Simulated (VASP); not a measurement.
A run of VASP 6.6.1 is set up as follows.

File INCAR:

```
SYSTEM = Al2O3
  PREC = Accurate
  ENCUT = 520
  EDIFF = 1E-7
  ISMEAR = -1
  SIGMA = 0.3
  LREAL = Auto
  LASPH = .TRUE.
  NELM = 100
  ALGO = Normal
  ISIF = 2
  LWAVE = .FALSE.
  LCHARG = .FALSE.
  GGA = PE
  IVDW = 12
  NBANDS = 64
```

File KPOINTS:

```
Automatic mesh
0
G
  3 3 3
  0 0 0
```

Contents of POSCAR:

```
Al2O3
1.0
   -2.3752430000     -1.3713470000      8.6468560000
    2.3752430000     -1.3713470000      8.6468560000
    0.0000000000      2.7426940000      8.6468560000
Al O
8 12
Direct
    0.4044364313      0.4282655722      0.1854831033
    0.5289945848      0.5610334120      0.2508871289
    0.2899555792      0.2345928227      0.0503657635
    0.1556741520      0.1889760079     -0.0760438595
    0.9491384007      0.9298561631      0.6493810677
    1.0225541963      1.0448677027      0.7902641778
    0.7427673481      0.8475145256      0.5071394318
    0.6895882020      0.6384776419      0.4386340988
    0.9327541698      0.7222914929      0.0280169441
    0.6796149336      0.2888338640      0.7147641528
    0.3343179341      0.8792727030      0.4446190058
    0.7360870544      1.0187528701      0.1959731803
    1.0582120206      0.3976480277      0.4384700990
    0.4478173195      0.6790357674      0.7995812147
    0.4416765463      0.1998065566      0.5272538346
    0.1756920893      0.7755886052      0.2251931592
    0.7656670685      0.4958420443     -0.0804439951
    0.2142587760      0.5724958070      0.6328134080
    0.5456443048      0.9412669842     -0.0695406285
    0.9543486289      0.2409479369      0.2338818547
```

Potentials or basis: VASP PAW PBE potentials, release 64 (Al, O).

Launch:

```bash
$ cat potpaw_PBE.64/Al/POTCAR potpaw_PBE.64/O/POTCAR > POTCAR
$ mpirun -np 1 vasp_std > vasp.out
```

Q: Predict the largest force.

A: 5.375 eV/Å.

Q: Predict the band gap on the k mesh.

A: 4.79 eV.

Q: Predict the pressure.

A: 14.9 GPa.

Q: What does it give for the dispersion energy per atom?

A: -0.238 eV.

Forces in eV/Å, atoms in the order of the input:
```
Al  -0.039 -0.488  1.041
Al  -0.406  0.488 -1.043
Al  -0.238 -2.750  2.308
Al  -0.139 -1.565  0.034
Al   0.618  1.916  1.149
Al  -2.187  2.547 -2.589
Al  -4.557  2.778 -0.029
Al   1.378 -2.140  2.196
O   -2.925 -0.444 -0.937
O   -1.815  3.367 -2.710
O    4.768 -2.468 -0.245
O    0.748 -2.160 -2.304
O   -0.458 -0.399  2.143
O    2.470 -1.987 -0.282
O    1.183  0.868  1.661
O    2.093 -0.404  0.048
O   -0.495 -0.641 -0.308
O   -1.929  1.165 -0.704
O    0.374 -0.339  0.649
O    1.556  2.655 -0.077
```

Caveat: the k points lie up to 0.52 Å⁻¹ apart; so wide a smearing shifts energies and pressures; forces of over 1 eV/Å act on the atoms, so gaps and moduli don't describe the material at rest. A k mesh can miss the band edges.

Timing: the PBE+D3(BJ) single point behind this (20 atoms in its input) took 35 min on one MPI rank of Intel Xeon Platinum 8488C (Sapphire Rapids). The host was shared with other jobs, which can slow a run.
